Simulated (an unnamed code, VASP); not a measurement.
Al8O: VASP beside the unnamed code

File INCAR:

```
ALGO = Normal
EDIFF = 1E-6
ENCUT = 520
GGA = PS
GGA_COMPAT = F
ISIF = 2
ISMEAR = 0
IVDW = 12
LASPH = T
LCHARG = F
LREAL = F
LWAVE = F
NBANDS = 25
NELM = 120
PREC = Accurate
SIGMA = 0.15
```

KPOINTS

```
k-points
0
Gamma
  8 8 8
```

The input POSCAR:

```
Al8O
1.0
    1.3949560582     -2.4161347672     -4.6470928961
    1.3949560582     -2.4161347672      4.6470928961
   -5.5798242330      0.0000000001      0.0000000000
Al O
8 1
Direct
    0.9583333333      0.7083333333      0.1666666667
    0.4583333333      0.2083333333      0.1666666667
    0.9583333333      0.7083333333      0.6666666667
    0.4583333333      0.2083333333      0.6666666667
    0.0416666667      0.2916666667      0.3333333333
    0.5416666667      0.7916666667      0.3333333333
    0.0416666667      0.2916666667      0.8333333333
    0.5416666667      0.7916666667      0.8333333333
    0.8333654996      0.1666988329      0.0000643325
```

Input for the unnamed code:

```yaml
crystal:
  lattice:
    - [1.3949560582, -2.4161347672, -4.6470928961]
    - [1.3949560582, -2.4161347672, 4.6470928961]
    - [-5.579824233, 1.0e-10, 0.0]
  atoms:
    - { symbol: Al, position: [0.9583333333, 0.7083333333, 0.1666666667] }
    - { symbol: Al, position: [0.4583333333, 0.2083333333, 0.1666666667] }
    - { symbol: Al, position: [0.9583333333, 0.7083333333, 0.6666666667] }
    - { symbol: Al, position: [0.4583333333, 0.2083333333, 0.6666666667] }
    - { symbol: Al, position: [0.0416666667, 0.2916666667, 0.3333333333] }
    - { symbol: Al, position: [0.5416666667, 0.7916666667, 0.3333333333] }
    - { symbol: Al, position: [0.0416666667, 0.2916666667, 0.8333333333] }
    - { symbol: Al, position: [0.5416666667, 0.7916666667, 0.8333333333] }
    - { symbol: O, position: [0.8333654996, 0.1666988329, 6.43325e-05] }
basis:
  ecutwfc: 420
kpoints:
  mp_grid: { grid: [8, 8, 8] }
hamiltonian:
  xc: pbesol
  pseudopotentials: { kind: paw, paw: { folder: soft_1 } }
  dispersion: d3bj
scf:
  occupations: { method: gaussian, width: 0.15 }
output:
  forces: true
  stress: true
  eigenvalues: true
  write_density: true
  write_potential: true
  elf: true
  volumetric_format: npy
```

Alike in both runs: task single point; functional PBEsol; dispersion D3(BJ); k mesh 8 × 8 × 8; occupations gaussian, width 0.15 eV; no spin polarisation.

|  | VASP | unnamed code |
| --- | --- | --- |
| version | VASP 6.6.1 | unnamed code |
| potentials or method | VASP PAW PBE potentials, release 64 (Al, O) | scalar-relativistic, plane waves, PAW |
| plane-wave cutoff (eV) | 520 | 420 |
| valence electrons in the cell | 30 | 30 |

```csv
,VASP,unnamed code,unnamed code less VASP
gap on the k mesh at the Fermi level (eV),none,none,-
pressure (GPa),14.6,14.3,-0.26
"traceless stress, the component that is largest in VASP (GPa)",-5.75,-5.56,+0.188
rms of the force components (eV/Å),1.548,1.521,-0.0266
```

VASP's potentials were made for PBE, not for PBEsol, and the unnamed code warns of the same on its side. Atom by atom the forces differ by 0.028 eV/Å (rms over components). A gap of «none» marks a metal or a gap that the smearing closes.

How long it took:

|  | VASP | unnamed code |
| --- | --- | --- |
| wall time | not given | 7.5 s |
| run on | 1 core | 4 threads |
| processor | virtual AMD Turin | Intel Xeon Platinum 8488C (Sapphire Rapids) |
| launch command | `mpirun -np 1 vasp_std > vasp.out` | `dft run input.yaml --threads 4 --pin off --max-ram 8192MiB --backend cpu --events-out ev --progress --plain --runs-dir out` |

Each time is that of a single run on a shared host, so it is rough. A run may also have computed things that aren't shown. The unnamed code was a development build. These times show the scale of the cost.
